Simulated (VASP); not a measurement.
# Al7Tl (Fm-3m) in VASP: single point with PBE

Aim: the single point of Al7Tl with PBE.

All numbers are computed with VASP 6.6.1; they aren't measurements. Logs are shortened: lines on timing, memory, paths and dates and some standing lists are left out, and cuts for length are marked.

## 1. The cell of the first run

It takes space group Fm-3m (No. 225, cubic). Conventional cell: a = 8.372 Å, b = 8.372 Å, c = 8.372 Å, α = 90.00°, β = 90.00°, γ = 90.00°. Al (site symmetry mmm) has 10 Al at 2.96 Å and 2 Tl at 2.96 Å within 3.9 Å. Al (site symmetry m-3m) has 12 Al at 2.96 Å within 3.9 Å. Within 3.9 Å of Tl (site symmetry m-3m) lie 12 Al at 2.96 Å.

The cell was generated, and may not be a known phase.

## 2. Single point, PBE

Contents of INCAR:

```
SYSTEM = Al7Tl
PREC = Accurate ; ENCUT = 500
EDIFF = 1E-6 ; ISMEAR = 0
SIGMA = 0.1 ; LREAL = .FALSE.
LASPH = .TRUE. ; NELM = 120
ALGO = Normal ; ISIF = 2
LWAVE = .FALSE. ; LCHARG = .FALSE.
GGA = PE ; NBANDS = 27
GGA_COMPAT = .FALSE.
```

Contents of KPOINTS:

```
regular mesh
0
G
  4 4 4
  0 0 0
```

Contents of POSCAR:

```
Al7Tl
1.0
    0.0000000000      4.1860375210      4.1860375210
    4.1860375210      0.0000000000      4.1860375210
    4.1860375210      4.1860375210      0.0000000000
Al Tl
7 1
Direct
    0.5000000000      0.0000000000      0.0000000000
    0.0000000000      0.5000000000      0.5000000000
    0.0000000000      0.5000000000      0.0000000000
    0.5000000000      0.0000000000      0.5000000000
    0.0000000000      0.0000000000      0.5000000000
    0.5000000000      0.5000000000      0.0000000000
    0.5000000000      0.5000000000      0.5000000000
    0.0000000000      0.0000000000      0.0000000000
```

Potentials or basis: VASP PAW PBE potentials, release 64 (Al, Tl_d).

Launch:

```bash
$ cat potpaw_PBE.64/Al/POTCAR potpaw_PBE.64/Tl_d/POTCAR > POTCAR
$ mpirun -np 1 vasp_std > vasp.out
```

OUTCAR:

```text
SYSTEM = Al7Tl
   PREC = Accurate
   ENCUT = 500
   EDIFF = 1E-6
   ISMEAR = 0
   LREAL = .FALSE.
   LASPH = .TRUE.
   NELM = 120
   ISIF = 2
   GGA = PE

 ion  position               nearest neighbor table
   1  0.500  0.000  0.000-   4 2.96   6 2.96   8 2.96   4 2.96   5 2.96   7 2.96   3 2.96   6 2.96
                             7 2.96   3 2.96   5 2.96   8 2.96
   2  0.000  0.500  0.500-   3 2.96   5 2.96   7 2.96   3 2.96   6 2.96   8 2.96   4 2.96   5 2.96
                             8 2.96   4 2.96   6 2.96   7 2.96
   3  0.000  0.500  0.000-   2 2.96   6 2.96   8 2.96   2 2.96   5 2.96   7 2.96   1 2.96   5 2.96
                             8 2.96   1 2.96   6 2.96   7 2.96
   4  0.500  0.000  0.500-   1 2.96   5 2.96   7 2.96   1 2.96   6 2.96   8 2.96   2 2.96   6 2.96
                             7 2.96   2 2.96   5 2.96   8 2.96
   5  0.000  0.000  0.500-   2 2.96   4 2.96   8 2.96   1 2.96   3 2.96   8 2.96   2 2.96   3 2.96
                             7 2.96   1 2.96   4 2.96   7 2.96
   6  0.500  0.500  0.000-   1 2.96   3 2.96   7 2.96   2 2.96   4 2.96   7 2.96   1 2.96   4 2.96
                             8 2.96   2 2.96   3 2.96   8 2.96
   7  0.500  0.500  0.500-   2 2.96   4 2.96   6 2.96   1 2.96   3 2.96   6 2.96   1 2.96   4 2.96
                             5 2.96   2 2.96   3 2.96   5 2.96
   8  0.000  0.000  0.000-   1 2.96   3 2.96   5 2.96   2 2.96   4 2.96   5 2.96   2 2.96   3 2.96
                             6 2.96   1 2.96   4 2.96   6 2.96

  LATTYP: Found a face centered cubic cell.
 ALAT       =     8.3720750420

  Lattice vectors:

 A1 = (   0.0000000000,   4.1860375210,   4.1860375210)
 A2 = (   4.1860375210,   0.0000000000,   4.1860375210)
 A3 = (   4.1860375210,   4.1860375210,   0.0000000000)

Analysis of symmetry for initial positions (statically):
=====================================================================
 Subroutine PRICEL returns:
 Original cell was already a primitive cell.

 Routine SETGRP: Setting up the symmetry group for a
 face centered cubic supercell.

 Subroutine GETGRP returns: Found 48 space group operations
 (whereof 48 operations were pure point group operations)
 out of a pool of 48 trial point group operations.

The static configuration has the point symmetry O_h .

Analysis of symmetry for dynamics (positions and initial velocities):
=====================================================================
 Subroutine PRICEL returns:
 Original cell was already a primitive cell.

 Routine SETGRP: Setting up the symmetry group for a
 face centered cubic supercell.

[... 107 lines left out ...]
   POTIM  = 0.5000    time-step for ionic-motion
   TEBEG  =    0.0;   TEEND  =   0.0 temperature during run
   PSTRESS=    0.0 pullay stress
   NELECT =      34.0000    total number of electrons
   NUPDOWN=      -1.0000    fix difference up-down
   EMIN   =  10.00;   EMAX   =-10.00  energy-range for DOS
   EFERMI =   0.00;   METHOD = LEGACY
   ISMEAR =     0;   SIGMA  =   0.10  broadening in eV -4-tet -1-fermi 0-gaus
   EFERMI_NEDOS =   21; number of points for ismear=-14 and -15
   IALGO  =     38    algorithm
   IMIX   =      4    mixing-type and parameters
     AMIX     =   0.40;   BMIX     =  1.00
     AMIX_MAG =   1.60;   BMIX_MAG =  1.00
  volume/ion in A,a.u.               =      18.34       123.75
  Fermi-wavevector in a.u.,A,eV,Ry     =   1.005591  1.900291 13.758390  1.011213
  Thomas-Fermi vector in A             =   2.138280
   LORBIT       =      0    0 simple, 1 ext, 2 COOP (PROOUT), +10 PAW based schemes
   GGA     = PE    functional components
   LHFCALC =     F    Hartree Fock is set to
   AEXX    =    0.0000 exact exchange contribution
   IVDW    =     0    specifies the selected vdW correction
   LEPSILON=     F    determine dielectric tensor
   LRPA    =     F    only Hartree local field effects (RPA)
 non-spin polarized calculation
 Gauss-broadening in eV      SIGMA  =   0.10
  energy-cutoff  :      500.00
  volume of cell :      146.70
 maximum number of plane-waves:      3750
 NGX is ok and might be reduce to    48

 number of electron      33.9999999 magnetization

 Free energy of the ion-electron system (eV)
  ---------------------------------------------------
  ext. energy  EPLUGINS =         0.00000000
  ---------------------------------------------------
  free energy    TOTEN  =       -26.90464485 eV

  energy without entropy =      -26.87802825  energy(sigma->0) =      -26.89133655

 E-fermi :   7.6951     XC(G=0): -10.1751

 val. band max:        7.6344506035   @ k =   0.5000   0.5000   0.0000
 cond. band min:       7.7148065589   @ k =   0.5000   0.2500   0.0000
 fundamental gap:      0.0803559554
 Fermi energy:         7.6951455803

 k-point     1 :       0.0000    0.0000    0.0000
  band No.  band energies     occupation
      1      -4.3375      2.00000
      2      -4.3375      2.00000
      3      -4.3375      2.00000
      4      -4.2549      2.00000
      5      -4.2549      2.00000
      6      -3.3495      2.00000
[... 229 lines left out ...]
     26      11.9411      0.00000
     27      11.9731      0.00000

------------------------ aborting loop because EDIFF is reached ----------------------------------------

  FORCE on cell =-STRESS in cart. coord.  units (eV):
  Direction    XX          YY          ZZ          XY          YZ          ZX
  --------------------------------------------------------------------------------------
  -------------------------------------------------------------------------------------
  Total       -0.1983769     -0.1983769     -0.1983769      0.0000000      0.0000000      0.0000000
  in kB       -2.1665177     -2.1665177     -2.1665177      0.0000000      0.0000000      0.0000000
  external PRESSURE =      -2.1665177 kB  Pullay stress =       0.0000000 kB

 VOLUME and BASIS-vectors are now :
 -----------------------------------------------------------------------------
  energy-cutoff  :      500.00
  volume of cell :      146.70
      direct lattice vectors                 reciprocal lattice vectors
     0.000000000  4.186037521  4.186037521    -0.119444701  0.119444701  0.119444701
     4.186037521  0.000000000  4.186037521     0.119444701 -0.119444701  0.119444701
     4.186037521  4.186037521  0.000000000     0.119444701  0.119444701 -0.119444701

 POSITION                                       TOTAL-FORCE (eV/Angst)
 -----------------------------------------------------------------------------------
      0.00000      2.09302      2.09302         0.000000     -0.000000     -0.000000
      4.18604      2.09302      2.09302         0.000000      0.000000      0.000000
      2.09302      0.00000      2.09302        -0.000000     -0.000000      0.000000
      2.09302      4.18604      2.09302         0.000000     -0.000000     -0.000000
      2.09302      2.09302      0.00000         0.000000      0.000000      0.000000
      2.09302      2.09302      4.18604        -0.000000      0.000000      0.000000
      4.18604      4.18604      4.18604        -0.000000      0.000000     -0.000000
      0.00000      0.00000      0.00000         0.000000     -0.000000      0.000000
 -----------------------------------------------------------------------------------
    total drift:                                0.000000     -0.000000     -0.000000

  FREE ENERGIE OF THE ION-ELECTRON SYSTEM (eV)
  ---------------------------------------------------
  free  energy   TOTEN  =       -26.9046448478 eV

  energy  without entropy=      -26.8780282522  energy(sigma->0) =      -26.89133655
```

It took 36 s on 1 thread of Intel Xeon 8481C, shared host; peak memory 0.31 GiB.

Results:

| Item | Value |
| --- | --- |
| Free energy | -26.9046 eV |
| Pressure | -0.2 GPa |
| Band gap on the k mesh | zero (bands 17 and 18 overlap by 2.31 eV) |

Caveat: spin-orbit coupling is left out, which moves the levels of the heavy elements.

The gap in the log of VASP goes by the Fermi energy; the results here count the filled bands.